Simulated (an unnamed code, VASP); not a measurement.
CsH5: VASP beside the unnamed code

Contents of INCAR:

```
SYSTEM = CsH5
PREC     = Accurate       ! precision mode
ENCUT    = 600            ! plane-wave cutoff, eV
EDIFF    = 1E-7           ! SCF threshold, eV
ISMEAR   = 0              ! smearing method
SIGMA    = 0.1            ! smearing width, eV
LREAL    = .False.        ! projectors in reciprocal space
LASPH    = .True.         ! aspherical terms in the spheres
NELM     = 60             ! most SCF steps
ALGO     = Normal         ! electronic algorithm
ISIF     = 3              ! what is computed and relaxed
LWAVE    = .False.        ! write WAVECAR
LCHARG   = .False.        ! write CHGCAR
GGA      = PE             ! functional
IBRION   = 2              ! ionic algorithm
NSW      = 90             ! ionic steps
EDIFFG   = -0.04          ! ionic threshold
```

KPOINTS

```
Automatic mesh
0
Gamma
  6 6 4
  0 0 0
```

File POSCAR:

```
CsH5
1.0
    4.4802746000      0.0000000000      0.0000000000
   -2.2401373000      3.8800316200      0.0000000000
    0.0000000000      0.0000000000      4.6029882900
Cs H
1 5
Direct
    0.3333333300      0.6666666700      0.0000000000
    0.7424639900      0.2575360100      0.5000000000
    0.7424639900      0.4849279900      0.5000000000
    0.5150720100      0.2575360100      0.5000000000
    0.0000000000      0.0000000000      0.5000000000
    0.6666666700      0.3333333300      0.0000000000
```

Input for the unnamed code:

```yaml
crystal:
  lattice:
    - [4.4802746, 0.0, 0.0]
    - [-2.2401373, 3.88003162, 0.0]
    - [0.0, 0.0, 4.60298829]
  atoms:
    - { symbol: Cs, position: [0.33333333, 0.66666667, 0.0] }
    - { symbol: H, position: [0.74246399, 0.25753601, 0.5] }
    - { symbol: H, position: [0.74246399, 0.48492799, 0.5] }
    - { symbol: H, position: [0.51507201, 0.25753601, 0.5] }
    - { symbol: H, position: [0.0, 0.0, 0.5] }
    - { symbol: H, position: [0.66666667, 0.33333333, 0.0] }
basis:
  ecutwfc: 420
kpoints:
  mp_grid: { grid: [6, 6, 4] }
hamiltonian:
  xc: pbe
scf:
  occupations: { method: gaussian, width: 0.1 }
  lower_state_search: "off"
output:
  forces: true
  stress: true
  eigenvalues: true
relax:
  adjacent_minimum: "off"
  f_tol: 0.04
  max_steps: 70
  cell: { stress_tol: 0.4 }
```

Alike in both runs: task relaxation of cell and atoms; functional PBE; k mesh 6 × 6 × 4; occupations gaussian, width 0.1 eV; no spin polarisation.

|  | VASP | unnamed code |
| --- | --- | --- |
| version | VASP 6.6.1 | unnamed code |
| potentials or method | VASP PAW PBE potentials, release 64 (Cs_sv, H), cutoff 600 eV | scalar-relativistic, plane waves, PAW |
| valence electrons in the cell | 14 | 14 |

```csv
,VASP,unnamed code,unnamed code less VASP
"gap on the k mesh at the Fermi level, each at its own relaxed structure (eV)",0.14,0.12,-0.020
relaxed volume (Å³/atom),15.39,15.29,-0.102
relaxed cell length with the largest relative difference (Å),5.379,5.298,-0.0806
```

Neither program's run includes spin-orbit coupling. Noted on VASP's run: the volume moved by over 15 %.

Time and hardware:

|  | VASP | unnamed code |
| --- | --- | --- |
| wall time | not given | 13 s |
| run on | 1 core | 1 thread |
| processor | Intel Xeon 6975P-C (Granite Rapids) | Intel Xeon Platinum 8375C (Ice Lake) |
| launch command | `mpirun -np 1 vasp_std > vasp.out` | `dft run input.yaml --threads 1 --pin off --max-ram 2560MiB --backend cpu --events-out ev --progress --plain --runs-dir out` |

Each run was timed once on a host shared with other jobs, which can slow it. The unnamed code's time covers its whole relaxation, of 6 steps. The unnamed code was a development build. These times show the scale of the cost.
